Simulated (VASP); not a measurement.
# GaSi7O16 (a cell with a defect) in VASP: single point with PBE

Aim: the single point of GaSi7O16 (a cell with a defect) with PBE.

Everything below comes from runs of VASP 6.6.1. Logs are shortened: lines on timing, memory, paths and dates and some standing lists are left out, and cuts for length are marked.

## Step 1: The cell of the first run

The cell holds a defect, 24 atoms: a = 8.726 Å, b = 8.726 Å, c = 7.186 Å, α = 65.69°, β = 65.69°, γ = 48.63°.

## Step 2: Single point, PBE

Input file INCAR:

```
SYSTEM = GaSi7O16
PREC = Accurate ; ENCUT = 520
EDIFF = 1E-6 ; ISMEAR = -1
SIGMA = 0.01 ; LREAL = .False.
LASPH = .True. ; NELM = 120
ALGO = Normal ; ISIF = 2
LWAVE = .False. ; LCHARG = .False.
GGA = PE ; NBANDS = 86
NELECT = 136.0 ; GGA_COMPAT = .False.
```

Input file KPOINTS:

```
regular mesh
0
Gamma
  1 1 1
  0 0 0
```

Input file POSCAR:

```
GaSi7O16
1.0
    0.0000000000      5.0813926894      7.0944098913
    5.0813926894      0.0000000000      7.0944098913
    5.0813926894      5.0813926894      0.0000000000
Si Ga O
7 1 16
Direct
    0.2535623594      0.2494898107      0.4492553573
    0.7559564198      0.7447255036      0.9524221683
    0.0659671595      0.6831783196      0.1396193899
    0.5832175320      0.1644138564      0.6179601443
    0.4132218064      0.8392045565      0.3647259709
    0.9363676351      0.3176738543      0.8789714687
   -0.0034102570      0.0029900266      0.3009704848
    0.4990758029      0.4981743657      0.7956570323
    0.1221860337      0.2168011892      0.6819985321
    0.5882374634      0.7383969866      0.1633400953
    0.4484481866      0.3460877412      0.7467773423
    0.9492436723      0.8704986243      0.2574917614
    0.4457061423      0.2335208113      0.4619115843
    0.9124942382      0.7588736072      0.9987596183
    0.2135097878      0.8492547920      0.3847427836
    0.7440121133      0.3259605760      0.8860009614
    0.0205499381      0.1658980134      0.0954233982
    0.5121743472      0.6941834360      0.5708009391
    0.3464897999      0.0714362444      0.3320916314
    0.8831297691      0.5408134319      0.8583835026
    0.2871443441      0.6387653895      1.0007718965
    0.8032681403      0.1308148439      0.4806406670
    0.1002212826      0.4749814806      0.3127171373
    0.6290128835      0.9472681040      0.7785435324
```

Potentials or basis: VASP PAW PBE potentials, release 64 (Si, Ga_d, O).

Started as:

```bash
$ cat potpaw_PBE.64/Si/POTCAR potpaw_PBE.64/Ga_d/POTCAR potpaw_PBE.64/O/POTCAR > POTCAR
$ mpirun -np 1 vasp_gam > vasp.out
```

OUTCAR:

```text
SYSTEM = GaSi7O16
   PREC = Accurate
   ENCUT = 520
   EDIFF = 1E-6
   ISMEAR = -1
   LREAL = .False.
   LASPH = .True.
   NELM = 120
   ISIF = 2
   GGA = PE
   NELECT = 136.0

 ion  position               nearest neighbor table
   1  0.254  0.249  0.449-  19 1.62  23 1.62  13 1.63   9 1.63   4 3.10   5 3.10   3 3.14   6 3.14

   2  0.756  0.745  0.952-  20 1.62  14 1.62  24 1.63  10 1.63   6 3.13   5 3.14   3 3.15   4 3.15

   3  0.066  0.683  0.140-  21 1.62  14 1.63  12 1.63  23 1.63   7 3.06   1 3.14   2 3.15
   4  0.583  0.164  0.618-  11 1.61  13 1.63  24 1.63  22 1.64   7 3.06   1 3.10   2 3.15
   5  0.413  0.839  0.365-  18 1.61  10 1.63  19 1.63  15 1.63   7 3.07   1 3.10   2 3.14
   6  0.936  0.318  0.879-  16 1.61  20 1.63   9 1.63  17 1.63   7 3.09   2 3.13   1 3.14
   7  0.997  0.003  0.301-  12 1.62  17 1.63  15 1.63  22 1.63   4 3.06   3 3.06   5 3.07   6 3.09

   8  0.499  0.498  0.796-  16 1.83  21 1.83  11 1.83  18 1.84
   9  0.122  0.217  0.682-   1 1.63   6 1.63
  10  0.588  0.738  0.163-   5 1.63   2 1.63
  11  0.448  0.346  0.747-   4 1.61   8 1.83
  12  0.949  0.870  0.257-   7 1.62   3 1.63
  13  0.446  0.234  0.462-   1 1.63   4 1.63
  14  0.912  0.759  0.999-   2 1.62   3 1.63
[... 8 lines left out ...]
  23  0.100  0.475  0.313-   1 1.62   3 1.63
  24  0.629  0.947  0.779-   2 1.63   4 1.63

  LATTYP: Found a body centered tetragonal cell.
 ALAT       =     7.1861744571
 C/A-ratio  =     1.9744608021

  Lattice vectors:

 A1 = (  -5.0813926894,   0.0000000000,   7.0944098913)
 A2 = (   5.0813926894,   0.0000000000,   7.0944098913)
 A3 = (   0.0000000000,   5.0813926894,  -7.0944098913)

Analysis of symmetry for initial positions (statically):
=====================================================================
 Subroutine PRICEL returns:
 Original cell was already a primitive cell.

 Routine SETGRP: Setting up the symmetry group for a
 body centered tetragonal supercell.

 Subroutine GETGRP returns: Found  1 space group operations
 (whereof  1 operations were pure point group operations)
 out of a pool of 16 trial point group operations.

The static configuration has the point symmetry C_1 .

Analysis of symmetry for dynamics (positions and initial velocities):
=====================================================================
 Subroutine PRICEL returns:
 Original cell was already a primitive cell.

 Routine SETGRP: Setting up the symmetry group for a
 body centered tetragonal supercell.

 Subroutine GETGRP returns: Found  1 space group operations
 (whereof  1 operations were pure point group operations)
 out of a pool of 16 trial point group operations.

The dynamic configuration has the point symmetry C_1 .

 Subroutine INISYM returns: Found  1 space group operations
 (whereof  1 operations are pure point group operations),
 and found     1 'primitive' translations

----------------------------------------------------------------------------------------

                                     Primitive cell

  volume of cell :     366.3632

  direct lattice vectors                    reciprocal lattice vectors
     0.000000000  5.081392689  7.094409891    -0.098398221  0.098398221  0.070478025
     5.081392689  0.000000000  7.094409891     0.098398221 -0.098398221  0.070478025
     5.081392689  5.081392689  0.000000000     0.098398221  0.098398221 -0.070478025

  length of vectors
     8.726465686  8.726465686  7.186174457     0.155985806  0.155985806  0.155985806

  position of ions in fractional coordinates (direct lattice)
     0.253562359  0.249489811  0.449255357
     0.755956420  0.744725504  0.952422168
     0.065967159  0.683178320  0.139619390
     0.583217532  0.164413856  0.617960144
     0.413221806  0.839204557  0.364725971
     0.936367635  0.317673854  0.878971469
[... 16 lines left out ...]
     0.100221283  0.474981481  0.312717137
     0.629012884  0.947268104  0.778543532

  ion indices of the primitive-cell ions
   primitive index   ion index
                 1           1
                 2           2
                 3           3
                 4           4
                 5           5
                 6           6
[... 16 lines left out ...]
                23          23
                24          24

----------------------------------------------------------------------------------------

 KPOINTS: regular mesh

Automatic generation of k-mesh.
 Grid dimensions read from file:
 generate k-points for:    1    1    1

 Generating k-lattice:

  Cartesian coordinates                     Fractional coordinates (reciprocal lattice)
    -0.098398221  0.098398221  0.070478025     1.000000000  0.000000000  0.000000000
     0.098398221 -0.098398221  0.070478025     0.000000000  1.000000000  0.000000000
     0.098398221  0.098398221 -0.070478025    -0.000000000 -0.000000000  1.000000000

  Length of vectors
     0.155985806  0.155985806  0.155985806

  Shift w.r.t. Gamma in fractional coordinates (k-lattice)
     0.000000000  0.000000000  0.000000000

 Subroutine IBZKPT returns following result:
 ===========================================

 Found      1 irreducible k-points:

 Following reciprocal coordinates:
            Coordinates               Weight
  0.000000  0.000000  0.000000      1.000000
   k-points           NKPTS =      1   k-points in BZ     NKDIM =      1   number of bands    NBANDS=     86
   number of dos      NEDOS =    301   number of ions     NIONS =     24
   total plane-waves  NPLWV = 264600
   dimension x,y,z NGX =    70 NGY =   70 NGZ =   54
   dimension x,y,z NGXF=   140 NGYF=  140 NGZF=  108
   ions per type =               7   1  16
   NGX,Y,Z   is equivalent  to a cutoff of  13.34, 13.34, 12.49 a.u.
   NGXF,Y,Z  is equivalent  to a cutoff of  26.67, 26.67, 24.98 a.u.
 SYSTEM =  GaSi7O16
   PREC   = accura    normal or accurate (medium, high low for compatibility)
   ISTART =      0    job   : 0-new  1-cont  2-samecut
   ICHARG =      2    charge: 1-file 2-atom 10-const
   ISPIN  =      1    spin polarized calculation?
   LNONCOLLINEAR =      F non collinear calculations
   LSORBIT =      F    spin-orbit coupling
   LASPH  =      T    aspherical Exc in radial PAW
   ENCUT  =  520.0 eV  38.22 Ry    6.18 a.u.  16.23 16.23 13.36*2*pi/ulx,y,z
   NELM   =    120;   NELMIN=  2; NELMDL= -5     # of ELM steps
   EDIFF  = 0.1E-05   stopping-criterion for ELM
   LREAL  =      F    real-space projection
   EDIFFG = 0.1E-04   stopping-criterion for IOM
   NSW    =      0    number of steps for IOM
   IBRION =     -1    ionic relax: 0-MD 1-quasi-New 2-CG
   NFREE  =      0    steps in history (QN), initial steepest desc. (CG)
   ISIF   =      2    stress and relaxation
   ISYM   =      2    0-nonsym 1-usesym 2-fastsym
   POTIM  = 0.5000    time-step for ionic-motion
   TEBEG  =    0.0;   TEEND  =   0.0 temperature during run
   PSTRESS=    0.0 pullay stress
   NELECT =     136.0000    total number of electrons
   NUPDOWN=      -1.0000    fix difference up-down
   EMIN   =  10.00;   EMAX   =-10.00  energy-range for DOS
   EFERMI =   0.00;   METHOD = LEGACY
   ISMEAR =    -1;   SIGMA  =   0.01  broadening in eV -4-tet -1-fermi 0-gaus
   EFERMI_NEDOS =   21; number of points for ismear=-14 and -15
   IALGO  =     38    algorithm
   IMIX   =      4    mixing-type and parameters
     AMIX     =   0.40;   BMIX     =  1.00
     AMIX_MAG =   1.60;   BMIX_MAG =  1.00
  volume/ion in A,a.u.               =      15.27       103.01
  Fermi-wavevector in a.u.,A,eV,Ry     =   1.176568  2.223392 18.834727  1.384313
  Thomas-Fermi vector in A             =   2.312930
   LORBIT       =      0    0 simple, 1 ext, 2 COOP (PROOUT), +10 PAW based schemes
   GGA     = PE    functional components
   LHFCALC =     F    Hartree Fock is set to
   AEXX    =    0.0000 exact exchange contribution
   IVDW    =     0    specifies the selected vdW correction
   LEPSILON=     F    determine dielectric tensor
   LRPA    =     F    only Hartree local field effects (RPA)
 non-spin polarized calculation
  energy-cutoff  :      520.00
  volume of cell :      366.36
 maximum number of plane-waves:      4932
 NGX is ok and might be reduce to    70

 number of electron     136.0000007 magnetization

 Free energy of the ion-electron system (eV)
  ---------------------------------------------------
  ext. energy  EPLUGINS =         0.00000000
  ---------------------------------------------------
  free energy    TOTEN  =      -181.04895105 eV

  energy without entropy =     -181.04859325  energy(sigma->0) =     -181.04877215

 E-fermi :  -0.6743     XC(G=0):  -8.1753

 val. band max:       -0.7419640488   @ k =   0.0000   0.0000   0.0000
 cond. band min:      -0.6066570104   @ k =   0.0000   0.0000   0.0000
 fundamental gap:      0.1353070384
 Fermi energy:        -0.6743100392

 k-point     1 :       0.0000    0.0000    0.0000
  band No.  band energies     occupation
      1     -19.8241      2.00000
      2     -19.0806      2.00000
      3     -19.0781      2.00000
      4     -18.9898      2.00000
      5     -18.9512      2.00000
      6     -18.9305      2.00000
[... 72 lines left out ...]
     79       9.0230      0.00000
     80       9.0563      0.00000
 [bands above 80 left out]

------------------------ aborting loop because EDIFF is reached ----------------------------------------

  FORCE on cell =-STRESS in cart. coord.  units (eV):
  Direction    XX          YY          ZZ          XY          YZ          ZX
  --------------------------------------------------------------------------------------
  -------------------------------------------------------------------------------------
  Total       -3.7424508     -4.1987113     -5.7032668     -0.0514337     -0.0989766      0.3975164
  in kB      -16.3664653    -18.3617810    -24.9414950     -0.2249295     -0.4328441      1.7384167
  external PRESSURE =     -19.8899138 kB  Pullay stress =       0.0000000 kB

 VOLUME and BASIS-vectors are now :
 -----------------------------------------------------------------------------
  energy-cutoff  :      520.00
  volume of cell :      366.36
      direct lattice vectors                 reciprocal lattice vectors
     0.000000000  5.081392689  7.094409891    -0.098398221  0.098398221  0.070478025
     5.081392689  0.000000000  7.094409891     0.098398221 -0.098398221  0.070478025
     5.081392689  5.081392689  0.000000000     0.098398221  0.098398221 -0.070478025

 POSITION                                       TOTAL-FORCE (eV/Angst)
 -----------------------------------------------------------------------------------
      3.55060      3.57129      3.56886         0.041687     -0.076881      0.033269
      8.62387      8.68094     10.64645         0.003498     -0.116174     -0.006279
      4.18096      1.04467      5.31475        -0.097530      0.081235     -0.036484
      3.97555      6.10366      5.30400        -0.041529      0.053721     -0.062570
      6.11764      3.95306      8.88523        -0.093812     -0.003753     -0.033835
      6.08062      9.22445      8.89668        -0.098885      0.045429      0.033410
[... 16 lines left out ...]
      4.00261      2.09830      4.08072        -0.003285      0.018105     -0.045997
      8.76953      7.15235     11.18278         0.010201      0.037631      0.006415
 -----------------------------------------------------------------------------------
    total drift:                                0.001045      0.001246      0.000058

  FREE ENERGIE OF THE ION-ELECTRON SYSTEM (eV)
  ---------------------------------------------------
  free  energy   TOTEN  =      -181.0489510545 eV

  energy  without entropy=     -181.0485932501  energy(sigma->0) =     -181.04877215
```

It took 3.7 min on 1 thread of Intel Xeon 8481C, shared host; peak memory 0.55 GiB.

What came out:

| Quantity | Value |
| --- | --- |
| Free energy | -181.0490 eV |
| Largest force | 0.164 eV/Å |

Forces on the atoms (eV/Å):
```
Si   0.042 -0.077  0.033
Si   0.003 -0.116 -0.006
Si  -0.098  0.081 -0.036
Si  -0.042  0.054 -0.063
Si  -0.094 -0.004 -0.034
Si  -0.099  0.045  0.033
Si   0.098  0.027  0.128
Ga   0.051 -0.039  0.034
O    0.071 -0.013 -0.012
O    0.071  0.031  0.005
O   -0.012 -0.013  0.021
O   -0.033  0.013 -0.020
O    0.044  0.017 -0.018
O    0.003  0.016  0.017
O    0.059 -0.032 -0.063
O    0.061 -0.015 -0.056
O   -0.024 -0.019 -0.015
O   -0.046  0.034  0.014
O   -0.001 -0.004  0.044
O    0.034  0.010  0.013
O   -0.028 -0.039  0.008
O   -0.067 -0.012  0.012
O   -0.003  0.018 -0.046
O    0.010  0.038  0.006
```

Caveat: the k points lie up to 0.98 Å⁻¹ apart, too coarse for converged energies, forces and pressures; the cell carries a net charge on a neutralising background, which shifts energy and pressure; the cell is charged against a uniform background, so pressure and absolute levels hang on convention.
